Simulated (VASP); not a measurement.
Crystal: LuScN2.

```
Sc N Lu
1.0
     3.27260    0.00000    0.00000
     0.00000    3.27260    0.00000
     0.00000    0.00000    4.61882
Sc N Lu
1 2 1
Direct
  0.00000 0.00000 0.00000
  0.00000 0.00000 0.50000
  0.50000 0.50000 0.00000
  0.50000 0.50000 0.50000
```

Base run:

* Program: VASP 6.6.1
* Functional: PBE
* Potentials or basis: VASP PAW PBE potentials, release 64 (Sc_sv, N_h, Lu)
* Cutoff: 1330 eV
* k mesh: 8 × 8 × 6
* Occupations: fermi-dirac, width 0.02 eV
* Spin: no spin polarisation

Its results: band gap on the k mesh zero (bands 23 and 24 overlap by 0.22 eV); pressure 3.4 GPa.

The run is repeated on the same cell with these changes: functional from PBE to r2SCAN; cutoff from 1330 eV to 1460 eV; k mesh from 8 × 8 × 6 to 6 × 6 × 4. What comes out?

Band gap on the k mesh 0.13 eV; pressure 1.8 GPa.

Several settings changed at once.

Caveats: semilocal functionals underestimate gaps, and a narrow one can read as zero; spin-orbit coupling is left out, which moves the levels of the heavy elements; the cell stands under pressure (at least some runs); the PAW data sets were made with another functional, which shifts forces and pressure a little (at least some runs).

A k mesh can miss the band edges.

Wall time of the runs with 4 atoms in the input: PBE single point, 7.9 min on one MPI rank of Intel Xeon Platinum 8259CL (Skylake/Cascade Lake); r2SCAN single point, 12 min on one MPI rank of Intel Xeon Platinum 8488C (Sapphire Rapids). Launch command: `mpirun -np 1 vasp_std > vasp.out`. This isn't a like-for-like benchmark. The hosts were shared with other jobs.
